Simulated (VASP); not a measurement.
Input of a VASP 6.6.1 run:

Contents of INCAR:

```
  PREC = Accurate
  ENCUT = 520
  EDIFF = 1E-6
  ISMEAR = 0
  SIGMA = 0.05
  LREAL = F
  LASPH = T
  NELM = 120
  ALGO = Normal
  ISIF = 2
  LWAVE = F
  LCHARG = F
  LDIPOL = T
  IDIPOL = 3
  DIPOL = 0.5 0.5 0.381
  GGA = PE
  IVDW = 12
  NBANDS = 16
  GGA_COMPAT = F
  NELMDL = -8
```

File KPOINTS:

```
regular mesh
0
Gamma
  9 9 1
```

File POSCAR:

```
AlN
1.0
    3.1210850460      0.0000000000      0.0000000000
   -1.5605425230      2.7029389372      0.0000000000
    0.0000000000      0.0000000000     17.5000000000
Al N
2 2
Direct
    0.3333333333      0.6666666667      0.2571428571
    0.3333333333      1.1666666667      0.5057142857
    0.6666666667      0.3333333333      0.2571428571
    0.6666666667      0.8333333333      0.5057142857
```

Potentials or basis: VASP PAW PBE potentials, release 64 (Al, N).

Launch:

```sh
$ cat potpaw_PBE.64/Al/POTCAR potpaw_PBE.64/N/POTCAR > POTCAR
$ mpirun -np 1 vasp_std > vasp.out
```

Question: Estimate the largest force.

Answer: 0.093 eV/Å.

Question: Estimate the band gap on the k mesh.

Answer: 2.52 eV (least direct gap 3.25 eV).

Question: What does it give for the dispersion energy per atom?

Answer: -0.117 eV.

Forces on the atoms (eV/Å):
```
Al   0.007  0.004  0.093
Al   0.007  0.004 -0.093
N   -0.007 -0.004  0.003
N   -0.007 -0.004 -0.003
```

Caveat: the cell differs from its parent crystal (layers slid over each other).

Run time: the PBE+D3(BJ) single point behind this (4 atoms in its input) took 3 min on one MPI rank of Intel Xeon 8481C. The host was shared with other jobs, which can slow a run.
